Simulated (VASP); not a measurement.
Be:

```
CELL_PARAMETERS angstrom
2.25000 0.00000 0.00000
-1.12500 1.94856 0.00000
0.00000 0.00000 3.67425
ATOMIC_POSITIONS crystal
Be 0.33333 0.66667 0.25000
Be 0.66667 0.33333 0.75000
```

* Program: VASP 6.6.1
* Task: relaxation of cell and atoms
* Functional: PBE
* Potentials or basis: VASP PAW PBE potentials, release 64 (Be)
* Cutoff: 600 eV
* k mesh: 21 × 21 × 11
* Occupations: fermi-dirac, width 0.05 eV
* Spin: no spin polarisation

At the start: pressure -2.3 GPa; volume 8.05 Å³/atom.

Q: How do energy, volume and symmetry change on relaxing?

A: Over 3 steps the energy falls by 8.3 meV/atom and the volume is 7.90 Å³/atom (-1.9 %); space group P6_3/mmc (No. 194, to 0.1 Å) before and after.

Step by step:
```csv
step,energy change (eV),largest force (eV/Å),pressure (GPa),volume (Å³)
1,0.0000,0.0000,-2.27,16.11
2,-0.0163,0.0000,-0.10,15.84
3,-0.0166,0.0000,0.28,15.80
```

Final structure:
```
CELL_PARAMETERS angstrom
2.26117 0.00000 0.00000
-1.13058 1.95823 0.00000
0.00000 0.00000 3.56768
ATOMIC_POSITIONS crystal
Be 0.33333 0.66667 0.25000
Be 0.66667 0.33333 0.75000
```

Run time: the PBE cell relaxation behind this (2 atoms in its input) took 62 s of wall time on one MPI rank of Intel Xeon 8481C. Launch command: `mpirun -np 1 vasp_std > vasp.out`. The host was shared with other jobs.
